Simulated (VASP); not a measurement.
Pt: relaxation of cell and atoms with PBEsol

Crystal: Pt.

```
Pt
1.0
     4.29942    0.00000    0.00000
    -2.14971    3.72340    0.00000
     0.00000    0.00000    4.95913
Pt
4
Direct
  0.00000 0.00000 0.25000
  0.00000 0.00000 0.75000
  0.33333 0.66667 0.75000
  0.66667 0.33333 0.25000
```

This isn't the form of Pt at room conditions, which is fcc.

```
Program                : VASP 6.6.1
Task                   : relaxation of cell and atoms
Functional             : PBEsol
Potentials or basis    : VASP PAW PBE potentials, release 64 (Pt)
Cutoff                 : 600 eV
k mesh                 : 12 × 12 × 10
Occupations            : gaussian, width 0.1 eV
Spin                   : no spin polarisation
Dipole correction      : no
Further INCAR settings : ALGO = Fast; EDIFF = 1e-07; IBRION = 2; EDIFFG = -0.01; NSW = 100; ISIF = 3
```

- Relaxed volume: 19.83 Å³/atom
- Relaxed cell: a = 4.298 Å, b = 4.298 Å, c = 4.957 Å, α = 90.00°, β = 90.00°, γ = 120.00°
- Space group after relaxing (to 0.1 Å): P6_3/mmc (No. 194)
- Energy gained by relaxing: 0.0 meV/atom
- Ionic steps: 3
- Pressure after relaxing: 0.0 GPa
- Band gap on the k mesh: zero (bands 20 and 21 overlap by 1.65 eV)

Final structure:
```
Pt
1.0
     4.29787    0.00000    0.00000
    -2.14894    3.72207    0.00000
     0.00000    0.00000    4.95739
Pt
4
Direct
  0.00000 0.00000 0.25000
  0.00000 0.00000 0.75000
  0.33333 0.66667 0.75000
  0.66667 0.33333 0.25000
```

Levels at points of the mesh, in eV from the Fermi level:
```
           k point  band 18  band 19  band 20  band 21  band 22  band 23
(0.00, 0.00, 0.00)    -0.53    -0.18    -0.18     0.13     0.41     4.59
(0.50, 0.00, 0.00)    -0.10    -0.10     0.31     0.91     1.30     2.24
(0.00, 0.00, 0.50)    -1.11    -0.87    -0.87    -0.87    -0.87     8.00
(0.50, 0.00, 0.50)    -0.55    -0.14    -0.14    -0.11    -0.11     1.62
```

It took 5.5 min on 1 thread of Intel(R) Xeon(R) Platinum 8559C (Emerald Rapids), on a shared host, peak memory 0.37 GiB.

Caveat: the PAW data sets were made with another functional, which shifts forces and pressure a little; spin-orbit coupling is left out, which moves the levels of the heavy elements.
